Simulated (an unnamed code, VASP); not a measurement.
**One calculation of OsRuC4N4, two programs**

File INCAR:

```
SYSTEM = OsRuC4N4
PREC = Accurate
ENCUT = 520
EDIFF = 1E-6
ISMEAR = 0
SIGMA = 0.1
LREAL = .FALSE.
LASPH = .TRUE.
NELM = 150
ALGO = Normal
ISIF = 2
LWAVE = .FALSE.
LCHARG = .TRUE.
ISPIN = 2
MAGMOM = -1 1 0 0 0 0 0 0 0 0
LORBIT = 11
LMAXMIX = 4
GGA = PE
LELF = .TRUE.
LVHAR = .TRUE.
NBANDS = 44
```

The input KPOINTS:

```
regular mesh
0
G
  4 4 4
  0 0 0
```

POSCAR

```
OsRuC4N4
1.0
    5.8323924200      0.0000000000      0.0000000000
    0.0000000000      5.8323924200      0.0000000000
    0.0000000000      0.0000000000      5.8323924200
Ru Os C N
1 1 4 4
Direct
    0.5000000000      0.5000000000      0.5000000000
    0.0000000000      0.0000000000      0.0000000000
    0.1876856100      0.1876856100      0.1876856100
    0.1876856100      0.8123143900      0.8123143900
    0.8123143900      0.1876856100      0.8123143900
    0.8123143900      0.8123143900      0.1876856100
    0.3035042600      0.3035042600      0.3035042600
    0.3035042600      0.6964957400      0.6964957400
    0.6964957400      0.3035042600      0.6964957400
    0.6964957400      0.6964957400      0.3035042600
```

Input for the unnamed code:

```yaml
crystal:
  lattice:
    - [5.83239242, 0.0, 0.0]
    - [0.0, 5.83239242, 0.0]
    - [0.0, 0.0, 5.83239242]
  atoms:
    - { symbol: Ru, position: [0.5, 0.5, 0.5], spin: -1.0 }
    - { symbol: Os, position: [0.0, 0.0, 0.0], spin: 1.0 }
    - { symbol: C, position: [0.18768561, 0.18768561, 0.18768561] }
    - { symbol: C, position: [0.18768561, 0.81231439, 0.81231439] }
    - { symbol: C, position: [0.81231439, 0.18768561, 0.81231439] }
    - { symbol: C, position: [0.81231439, 0.81231439, 0.18768561] }
    - { symbol: "N", position: [0.30350426, 0.30350426, 0.30350426] }
    - { symbol: "N", position: [0.30350426, 0.69649574, 0.69649574] }
    - { symbol: "N", position: [0.69649574, 0.30350426, 0.69649574] }
    - { symbol: "N", position: [0.69649574, 0.69649574, 0.30350426] }
basis:
  ecutwfc: 420
kpoints:
  mp_grid: { grid: [4, 4, 4] }
hamiltonian:
  xc: pbe
scf:
  occupations: { method: gaussian, width: 0.1 }
  lower_state_search: "off"
output:
  forces: true
  stress: true
  eigenvalues: true
  populations: true
magnetization:
  spin_polarized: true
```

Alike in both runs: task single point; functional PBE; k mesh 4 × 4 × 4; occupations gaussian, width 0.1 eV; collinear spin.

|  | VASP | unnamed code |
| --- | --- | --- |
| version | VASP 6.6.1 | unnamed code |
| potentials or method | VASP PAW PBE potentials, release 64 (Ru_pv, Os, C, N) | scalar-relativistic, plane waves, PAW |
| plane-wave cutoff (eV) | 520 | 420 |
| valence electrons in the cell | 58 | 68 |

VASP gave:

```
gap on the k mesh at the Fermi level (eV) : none
pressure (GPa)                            : 2.6
rms of the force components (eV/Å)        : 1.920
net moment per atom (μB)                  : 0.01
```

**Question.** Estimate the unnamed code's values.

**Answer.** gap on the k mesh at the Fermi level (eV): none; pressure (GPa): 2.0; rms of the force components (eV/Å): 1.777; net moment per atom (μB): 0.01.

Atom by atom the forces differ by 0.143 eV/Å (rms over components). A gap of «none» marks a metal or a gap that the smearing closes. VASP's potentials hold 58 valence electrons a cell and the unnamed code's 68, so a difference there can come from the potentials and not from the codes. The unnamed code's warnings: seeded moment not kept.

Spin-orbit coupling is off throughout. Noted on VASP's run: the standard files for N, O and F lose accuracy on very short bonds.

How long it took:

|  | unnamed code | VASP |
| --- | --- | --- |
| wall time | 19 s | not given |
| run on | 1 thread | 1 core |
| processor | Intel Xeon 6975P-C (Granite Rapids) | Intel Xeon Platinum 8259CL (Skylake/Cascade Lake) |
| launch command | `dft run input.yaml --threads 1 --pin off --max-ram 2560MiB --backend cpu --events-out ev --progress --plain --runs-dir out` | `mpirun -np 1 vasp_std > vasp.out` |

Each time is that of a single run on a host shared with other jobs, which can slow it. A run may also have computed things that aren't shown. The unnamed code was a development build. These times show the scale of the cost.
